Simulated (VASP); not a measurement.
# ZnGe3 (P1) in VASP: notebook

ZnGe3 is run at these levels: PBE; tasks: single point.

All numbers are computed with VASP 6.6.1; they aren't measurements. Logs are shortened: lines on timing, memory, paths and dates and some standing lists are left out, and cuts for length are marked.

**1. The cell of the first run**

The typed cell holds 4 atoms: a = 4.289 Å, b = 4.286 Å, c = 4.310 Å, α = 90.12°, β = 90.83°, γ = 89.36°.

**2. Single point, PBE**

Contents of INCAR:

```
SYSTEM = ZnGe3
  PREC = Accurate
  ENCUT = 520
  EDIFF = 1E-7
  ISMEAR = 0
  SIGMA = 0.1
  LREAL = .FALSE.
  LASPH = .TRUE.
  NELM = 100
  ALGO = Normal
  ISIF = 2
  LWAVE = .FALSE.
  LCHARG = .FALSE.
  GGA = PE
  NBANDS = 35
```

Contents of KPOINTS:

```
regular mesh
0
G
  4 4 4
  0 0 0
```

Contents of POSCAR:

```
ZnGe3
1.0
    4.2891900000      0.0237800000     -0.0311000000
    0.0237800000      4.2856000000     -0.0045300000
   -0.0311000000     -0.0045300000      4.3099900000
Zn Ge
1 3
Direct
    0.0044300000      0.0009700000      0.0081800000
    0.9925558401      0.4907430605      0.5057752813
    0.4958000000      0.9970100000      0.5061200000
    0.5068700000      0.5053100000      0.0008500000
```

Potentials or basis: VASP PAW PBE potentials, release 64 (Zn, Ge_d).

The run is started by

```
$ cat potpaw_PBE.64/Zn/POTCAR potpaw_PBE.64/Ge_d/POTCAR > POTCAR
$ mpirun -np 1 vasp_std > vasp.out
```

OUTCAR:

```text
SYSTEM = ZnGe3
   PREC = Accurate
   ENCUT = 520
   EDIFF = 1E-7
   ISMEAR = 0
   LREAL = .FALSE.
   LASPH = .TRUE.
   NELM = 100
   ISIF = 2
   GGA = PE

 ion  position               nearest neighbor table
   1  0.004  0.001  0.008-
   2  0.993  0.491  0.506-
   3  0.496  0.997  0.506-
   4  0.507  0.505  0.001-

  LATTYP: Found a triclinic cell.
 ALAT       =     4.2893686662
 B/A-ratio  =     1.0048342589
 C/A-ratio  =     0.9991373329
 COS(alpha) =     0.0021480224
 COS(beta)  =     0.0111000098
 COS(gamma) =     0.0144714199

  Lattice vectors:

 A1 = (   4.2891900000,   0.0237800000,  -0.0311000000)
 A2 = (   0.0311000000,   0.0045300000,  -4.3099900000)
 A3 = (   0.0237800000,   4.2856000000,  -0.0045300000)

Analysis of symmetry for initial positions (statically):
=====================================================================
 Subroutine PRICEL returns:
 Original cell was already a primitive cell.

 Routine SETGRP: Setting up the symmetry group for a
 triclinic supercell.

 Subroutine GETGRP returns: Found  1 space group operations
 (whereof  1 operations were pure point group operations)
 out of a pool of  2 trial point group operations.

The static configuration has the point symmetry C_1 .

Analysis of symmetry for dynamics (positions and initial velocities):
=====================================================================
 Subroutine PRICEL returns:
 Original cell was already a primitive cell.

 Routine SETGRP: Setting up the symmetry group for a
 triclinic supercell.

 Subroutine GETGRP returns: Found  1 space group operations
 (whereof  1 operations were pure point group operations)
 out of a pool of  2 trial point group operations.

The dynamic configuration has the point symmetry C_1 .

 Subroutine INISYM returns: Found  1 space group operations
 (whereof  1 operations are pure point group operations),
 and found     1 'primitive' translations

----------------------------------------------------------------------------------------

                                     Primitive cell

  volume of cell :      79.2185

  direct lattice vectors                    reciprocal lattice vectors
     4.289190000  0.023780000 -0.031100000     0.233163606 -0.001292005  0.001681103
     0.023780000  4.285600000 -0.004530000    -0.001292005  0.233346974  0.000235936
    -0.031100000 -0.004530000  4.309990000     0.001681103  0.000235936  0.232031478

  length of vectors
     4.289368666  4.285668369  4.310104585     0.233173246  0.233350670  0.232037688

  position of ions in fractional coordinates (direct lattice)
     0.004430000  0.000970000  0.008180000
     0.992555840  0.490743061  0.505775281
     0.495800000  0.997010000  0.506120000
     0.506870000  0.505310000  0.000850000

  ion indices of the primitive-cell ions
   primitive index   ion index
                 1           1
                 2           2
                 3           3
                 4           4

----------------------------------------------------------------------------------------

 KPOINTS: regular mesh

Automatic generation of k-mesh.
 Grid dimensions read from file:
 generate k-points for:    4    4    4

 Generating k-lattice:

  Cartesian coordinates                     Fractional coordinates (reciprocal lattice)
     0.058290901 -0.000323001  0.000420276     0.250000000 -0.000000000  0.000000000
    -0.000323001  0.058336744  0.000058984     0.000000000  0.250000000 -0.000000000
     0.000420276  0.000058984  0.058007870    -0.000000000  0.000000000  0.250000000

  Length of vectors
     0.058293311  0.058337668  0.058009422

  Shift w.r.t. Gamma in fractional coordinates (k-lattice)
     0.000000000  0.000000000  0.000000000

 Subroutine IBZKPT returns following result:
 ===========================================

 Found     36 irreducible k-points:

 Following reciprocal coordinates:
            Coordinates               Weight
  0.000000  0.000000  0.000000      1.000000
  0.250000  0.000000  0.000000      2.000000
  0.500000  0.000000  0.000000      1.000000
  0.000000  0.250000  0.000000      2.000000
  0.250000  0.250000  0.000000      2.000000
  0.500000  0.250000 -0.000000      2.000000
[... 16 lines left out ...]
 -0.000000 -0.250000  0.250000      2.000000
  0.250000 -0.250000  0.250000      2.000000
 [... further k-points ...]
   k-points           NKPTS =     36   k-points in BZ     NKDIM =     36   number of bands    NBANDS=     35
   number of dos      NEDOS =    301   number of ions     NIONS =      4
   total plane-waves  NPLWV =  32768
   dimension x,y,z NGX =    32 NGY =   32 NGZ =   32
   dimension x,y,z NGXF=    64 NGYF=   64 NGZF=   64
   ions per type =               1   3
   NGX,Y,Z   is equivalent  to a cutoff of  12.40, 12.41, 12.34 a.u.
   NGXF,Y,Z  is equivalent  to a cutoff of  24.80, 24.83, 24.69 a.u.
 SYSTEM =  ZnGe3
   PREC   = accura    normal or accurate (medium, high low for compatibility)
   ISTART =      0    job   : 0-new  1-cont  2-samecut
   ICHARG =      2    charge: 1-file 2-atom 10-const
   ISPIN  =      1    spin polarized calculation?
   LNONCOLLINEAR =      F non collinear calculations
   LSORBIT =      F    spin-orbit coupling
   LASPH  =      T    aspherical Exc in radial PAW
   ENCUT  =  520.0 eV  38.22 Ry    6.18 a.u.   7.98  7.97  8.01*2*pi/ulx,y,z
   NELM   =    100;   NELMIN=  2; NELMDL= -5     # of ELM steps
   EDIFF  = 0.1E-06   stopping-criterion for ELM
   LREAL  =      F    real-space projection
   EDIFFG = 0.1E-05   stopping-criterion for IOM
   NSW    =      0    number of steps for IOM
   IBRION =     -1    ionic relax: 0-MD 1-quasi-New 2-CG
   NFREE  =      0    steps in history (QN), initial steepest desc. (CG)
   ISIF   =      2    stress and relaxation
   ISYM   =      2    0-nonsym 1-usesym 2-fastsym
   POTIM  = 0.5000    time-step for ionic-motion
   TEBEG  =    0.0;   TEEND  =   0.0 temperature during run
   PSTRESS=    0.0 pullay stress
   NELECT =      54.0000    total number of electrons
   NUPDOWN=      -1.0000    fix difference up-down
   EMIN   =  10.00;   EMAX   =-10.00  energy-range for DOS
   EFERMI =   0.00;   METHOD = LEGACY
   ISMEAR =     0;   SIGMA  =   0.10  broadening in eV -4-tet -1-fermi 0-gaus
   EFERMI_NEDOS =   21; number of points for ismear=-14 and -15
   IALGO  =     38    algorithm
   IMIX   =      4    mixing-type and parameters
     AMIX     =   0.40;   BMIX     =  1.00
     AMIX_MAG =   1.60;   BMIX_MAG =  1.00
  volume/ion in A,a.u.               =      19.80       133.65
  Fermi-wavevector in a.u.,A,eV,Ry     =   1.440778  2.722676 28.243552  2.075843
  Thomas-Fermi vector in A             =   2.559484
   LORBIT       =      0    0 simple, 1 ext, 2 COOP (PROOUT), +10 PAW based schemes
   GGA     = PE    functional components
   LHFCALC =     F    Hartree Fock is set to
   AEXX    =    0.0000 exact exchange contribution
   IVDW    =     0    specifies the selected vdW correction
   LEPSILON=     F    determine dielectric tensor
   LRPA    =     F    only Hartree local field effects (RPA)
 non-spin polarized calculation
 Gauss-broadening in eV      SIGMA  =   0.10
  energy-cutoff  :      520.00
  volume of cell :       79.22
 maximum number of plane-waves:      2174
   NGX = 15   NGY = 15   NGZ = 17

 number of electron      54.0000035 magnetization

 Free energy of the ion-electron system (eV)
  ---------------------------------------------------
  ext. energy  EPLUGINS =         0.00000000
  ---------------------------------------------------
  free energy    TOTEN  =       -13.57844500 eV

  energy without entropy =      -13.56438431  energy(sigma->0) =      -13.57141466

 E-fermi :   4.9716     XC(G=0): -10.8634

 val. band max:        4.9599166638   @ k =  -0.2500  -0.0000   0.2500
 cond. band min:       4.9841537561   @ k =   0.2500   0.2500   0.0000
 fundamental gap:      0.0242370923
 Fermi energy:         4.9716256579

 k-point     1 :       0.0000    0.0000    0.0000
  band No.  band energies     occupation
      1     -19.7035      2.00000
      2     -19.7010      2.00000
      3     -19.6964      2.00000
      4     -19.6886      2.00000
      5     -19.6660      2.00000
      6     -19.6556      2.00000
[... 27 lines left out ...]
     34      12.1268      0.00000
     35      12.1808      0.00000

 k-point     2 :       0.2500    0.0000    0.0000
  band No.  band energies     occupation
      1     -19.6996      2.00000
      2     -19.6863      2.00000
      3     -19.6809      2.00000
      4     -19.6785      2.00000
      5     -19.6631      2.00000
      6     -19.6480      2.00000
[... 27 lines left out ...]
     34      12.8100      0.00000
     35      12.9621      0.00000

 k-point     3 :       0.5000    0.0000    0.0000
  band No.  band energies     occupation
      1     -19.6971      2.00000
      2     -19.6666      2.00000
      3     -19.6596      2.00000
      4     -19.6559      2.00000
      5     -19.6532      2.00000
      6     -19.6353      2.00000
[... 27 lines left out ...]
     34      10.5230      0.00000
     35      11.9844      0.00000

 k-point     4 :       0.0000    0.2500    0.0000
  band No.  band energies     occupation
      1     -19.7007      2.00000
      2     -19.6855      2.00000
      3     -19.6804      2.00000
      4     -19.6790      2.00000
      5     -19.6639      2.00000
      6     -19.6468      2.00000
[... 27 lines left out ...]
     34      12.6875      0.00000
     35      13.0809      0.00000

 k-point     5 :       0.2500    0.2500    0.0000
  band No.  band energies     occupation
      1     -19.6886      2.00000
      2     -19.6802      2.00000
      3     -19.6784      2.00000
      4     -19.6678      2.00000
      5     -19.6598      2.00000
      6     -19.6453      2.00000
[... 638 lines left out ...]
 k-point    22 :      -0.2500    0.5000    0.2500
  band No.  band energies     occupation
      1     -19.6819      2.00000
      2     -19.6688      2.00000
      3     -19.6643      2.00000
      4     -19.6602      2.00000
      5     -19.6532      2.00000
      6     -19.6495      2.00000
[... 27 lines left out ...]
     34      12.2025      0.00000
     35      12.4029      0.00000

 k-point    23 :      -0.0000   -0.2500    0.2500
  band No.  band energies     occupation
      1     -19.6873      2.00000
      2     -19.6819      2.00000
      3     -19.6758      2.00000
      4     -19.6666      2.00000
      5     -19.6577      2.00000
      6     -19.6456      2.00000
[... 27 lines left out ...]
     34      10.8900      0.00000
     35      11.5910      0.00000

 k-point    24 :       0.2500   -0.2500    0.2500
  band No.  band energies     occupation
      1     -19.6825      2.00000
      2     -19.6788      2.00000
      3     -19.6715      2.00000
      4     -19.6566      2.00000
      5     -19.6515      2.00000
      6     -19.6489      2.00000
[... 27 lines left out ...]
     34      10.3202      0.00000
     35      13.5124      0.00000

 [... further k-points ...]
[... 5 lines left out ...]
  --------------------------------------------------------------------------------------
  -------------------------------------------------------------------------------------
  Total       -2.0231431     -1.9515595     -2.1152079     -0.2299408      0.0376957      0.2879559
  in kB      -40.9176357    -39.4698740    -42.7796268     -4.6505036      0.7623867      5.8238470
  external PRESSURE =     -41.0557122 kB  Pullay stress =       0.0000000 kB

 VOLUME and BASIS-vectors are now :
 -----------------------------------------------------------------------------
  energy-cutoff  :      520.00
  volume of cell :       79.22
      direct lattice vectors                 reciprocal lattice vectors
     4.289190000  0.023780000 -0.031100000     0.233163606 -0.001292005  0.001681103
     0.023780000  4.285600000 -0.004530000    -0.001292005  0.233346974  0.000235936
    -0.031100000 -0.004530000  4.309990000     0.001681103  0.000235936  0.232031478

 POSITION                                       TOTAL-FORCE (eV/Angst)
 -----------------------------------------------------------------------------------
      0.01877      0.00423      0.03511         0.015949     -0.009490      0.008749
      4.25320      2.12444      2.14679         0.003882     -0.014201     -0.009387
      2.13455      4.28228      2.16144        -0.026001     -0.003601     -0.006668
      2.18605      2.17761     -0.01439         0.006169      0.027292      0.007306
 -----------------------------------------------------------------------------------
    total drift:                               -0.001864      0.000188      0.001804

  FREE ENERGIE OF THE ION-ELECTRON SYSTEM (eV)
  ---------------------------------------------------
  free  energy   TOTEN  =       -13.5784450017 eV

  energy  without entropy=      -13.5643843137  energy(sigma->0) =      -13.57141466
```

Wall time 2.6 min (1 thread of AMD EPYC 7R13, shared host); peak memory 0.19 GiB.

Results:

| Quantity | Value |
| --- | --- |
| Free energy | -13.5784 eV |
| Pressure | -4.1 GPa |
| Largest force | 0.029 eV/Å |
| Band gap on the k mesh | zero (band 27 reaches 6.12 eV, above the bottom of band 28 at 2.11 eV) |

Forces on the atoms (eV/Å):
```
Zn   0.016 -0.009  0.009
Ge   0.004 -0.014 -0.009
Ge  -0.026 -0.004 -0.007
Ge   0.006  0.027  0.007
```

Levels at points of the mesh, in eV from the Fermi level:
```tsv
k point	band 24	band 25	band 26	band 27	band 28	band 29	band 30	band 31
(0.00, 0.00, 0.00)	-3.33	-3.27	-3.23	-1.27	2.70	2.81	2.96	4.27
(0.50, 0.00, 0.00)	-1.77	-1.50	-1.45	-0.64	-0.58	0.55	0.72	4.85
(0.00, 0.50, 0.00)	-1.74	-1.56	-1.41	-0.67	-0.57	0.54	0.70	4.70
(0.50, 0.50, 0.00)	-5.56	-0.61	0.13	0.34	0.39	0.71	0.77	2.34
(0.00, 0.00, 0.50)	-1.74	-1.53	-1.42	-0.67	-0.57	0.62	0.76	4.77
(0.50, 0.00, 0.50)	-5.57	-0.52	0.23	0.41	0.44	0.70	0.82	2.43
(0.00, 0.50, 0.50)	-5.57	-0.54	0.20	0.41	0.46	0.73	0.77	2.43
(0.50, 0.50, 0.50)	-5.08	-4.29	-4.24	-4.21	-2.86	6.59	6.70	6.81
```

Caveat: the k points lie up to 0.37 Å⁻¹ apart.

**3. Single point, PBE**

This run uses another cell than the first one, of 19.90 Å³/atom, 1.005 times its volume.

Contents of INCAR:

```
PREC     = Accurate       # precision mode
ENCUT    = 520            # plane-wave cutoff, eV
EDIFF    = 1E-6           # SCF threshold, eV
ISMEAR   = 0              # smearing method
SIGMA    = 0.1            # smearing width, eV
LREAL    = F              # projectors in reciprocal space
LASPH    = T              # aspherical terms in the spheres
NELM     = 80             # most SCF steps
ALGO     = Normal         # electronic algorithm
ISIF     = 2              # what is computed and relaxed
LWAVE    = F              # write WAVECAR
LCHARG   = T              # write CHGCAR
GGA      = PE             # functional
LELF     = T              # ELF
LVHAR    = T            
NBANDS   = 35             # bands
```

Contents of KPOINTS:

```
Automatic mesh
0
Gamma
  4 4 4
```

Contents of POSCAR:

```
ZnGe3
1.0
    4.2963267686      0.0238195675     -0.0311517472
    0.0238195675      4.2927307952     -0.0045375375
   -0.0311517472     -0.0045375375      4.3171613776
Zn Ge
1 3
Direct
    0.0044300000      0.0009700000      0.0081800000
    0.9925300000      0.4954100000      0.5057800000
    0.4958000000      0.9970100000      0.5061200000
    0.5068700000      0.5053100000      0.0008500000
```

Potentials or basis: VASP PAW PBE potentials, release 64 (Zn, Ge_d).

The run is started by

```
$ cat potpaw_PBE.64/Zn/POTCAR potpaw_PBE.64/Ge_d/POTCAR > POTCAR
$ mpirun -np 1 vasp_std > vasp.out
```

OUTCAR:

```text
PREC = Accurate
   ENCUT = 520
   EDIFF = 1E-6
   ISMEAR = 0
   LREAL = F
   LASPH = T
   NELM = 80
   ISIF = 2
   GGA = PE

 ion  position               nearest neighbor table
   1  0.004  0.001  0.008-
   2  0.993  0.495  0.506-
   3  0.496  0.997  0.506-
   4  0.507  0.505  0.001-

  LATTYP: Found a triclinic cell.
 ALAT       =     4.2965057321
 B/A-ratio  =     1.0048342589
[... 201 lines left out ...]
      4     -19.7321      2.00000
      5     -19.7110      2.00000
      6     -19.6990      2.00000
[... 901 lines left out ...]
     34      10.2523      0.00000
     35      13.4608      0.00000

 [... further k-points ...]
[... 5 lines left out ...]
  --------------------------------------------------------------------------------------
  -------------------------------------------------------------------------------------
  Total       -2.1198830     -2.0162141     -2.1926402     -0.2172101      0.0346513      0.2743642
  in kB      -42.6608762    -40.5746257    -44.1250526     -4.3711712      0.6973285      5.5213513
  external PRESSURE =     -42.4535181 kB  Pullay stress =       0.0000000 kB

 VOLUME and BASIS-vectors are now :
 -----------------------------------------------------------------------------
  energy-cutoff  :      520.00
  volume of cell :       79.61
      direct lattice vectors                 reciprocal lattice vectors
     4.296326769  0.023819567 -0.031151747     0.232776290 -0.001289858  0.001678310
     0.023819567  4.292730795 -0.004537538    -0.001289858  0.232959354  0.000235544
    -0.031151747 -0.004537538  4.317161378     0.001678310  0.000235544  0.231646043

 POSITION                                       TOTAL-FORCE (eV/Angst)
 -----------------------------------------------------------------------------------
      0.01880      0.00423      0.03517         0.015479      0.006703      0.008986
      4.26028      2.14801      2.15037        -0.000705     -0.020591     -0.008779
      2.13810      4.28941      2.16503        -0.024828      0.004916     -0.005403
      2.18969      2.18123     -0.01441         0.010054      0.008972      0.005196
 -----------------------------------------------------------------------------------
    total drift:                               -0.001547     -0.000912      0.001785

  FREE ENERGIE OF THE ION-ELECTRON SYSTEM (eV)
  ---------------------------------------------------
  free  energy   TOTEN  =       -13.5678509815 eV

  energy  without entropy=      -13.5528751984  energy(sigma->0) =      -13.56036309
```

OSZICAR:

```text
N       E                     dE             d eps       ncg     rms          rms(c)
DAV:   1     0.427499678986E+03    0.42750E+03   -0.26786E+04  2961   0.408E+03
DAV:   2     0.611435439247E+02   -0.36636E+03   -0.35741E+03  2520   0.754E+02
DAV:   3    -0.101228264217E+02   -0.71266E+02   -0.70401E+02  2724   0.199E+02
DAV:   4    -0.137168582035E+02   -0.35940E+01   -0.35762E+01  2903   0.498E+01
DAV:   5    -0.137843487655E+02   -0.67491E-01   -0.67443E-01  2737   0.789E+00    0.270E+00
DAV:   6    -0.135912655481E+02    0.19308E+00   -0.78907E-01  3135   0.121E+01    0.231E+00
DAV:   7    -0.135742949387E+02    0.16971E-01   -0.11177E-01  2700   0.322E+00    0.993E-01
DAV:   8    -0.135680118716E+02    0.62831E-02   -0.13683E-02  2761   0.135E+00    0.171E-01
DAV:   9    -0.135678351922E+02    0.17668E-03   -0.19218E-03  3220   0.923E-01    0.575E-02
DAV:  10    -0.135678420840E+02   -0.68918E-05   -0.50605E-04  3422   0.430E-01    0.252E-02
DAV:  11    -0.135678493707E+02   -0.72867E-05   -0.53366E-05  2947   0.870E-02    0.105E-02
DAV:  12    -0.135678509644E+02   -0.15938E-05   -0.56444E-06  2779   0.785E-02    0.147E-03
DAV:  13    -0.135678509815E+02   -0.17055E-07   -0.19281E-06  1703   0.291E-02
   1 F= -.13567851E+02 E0= -.13560363E+02  d E =-.149758E-01
```

Run time: 2.3 min. Hardware: 1 thread of AMD EPYC 7R13, shared host; peak memory 0.2 GiB.

Results:

```yaml
Free_energy: -13.5679 eV
Pressure: -4.2 GPa
Largest_force: 0.026 eV/Å
Band_gap_on_the_k_mesh: zero (band 27 reaches 6.07 eV, above the bottom of band 28 at 2.08 eV)
```

Forces on the atoms (eV/Å):
```
Zn   0.015  0.007  0.009
Ge  -0.001 -0.021 -0.009
Ge  -0.025  0.005 -0.005
Ge   0.010  0.009  0.005
```

Caveat: the k points lie up to 0.37 Å⁻¹ apart.
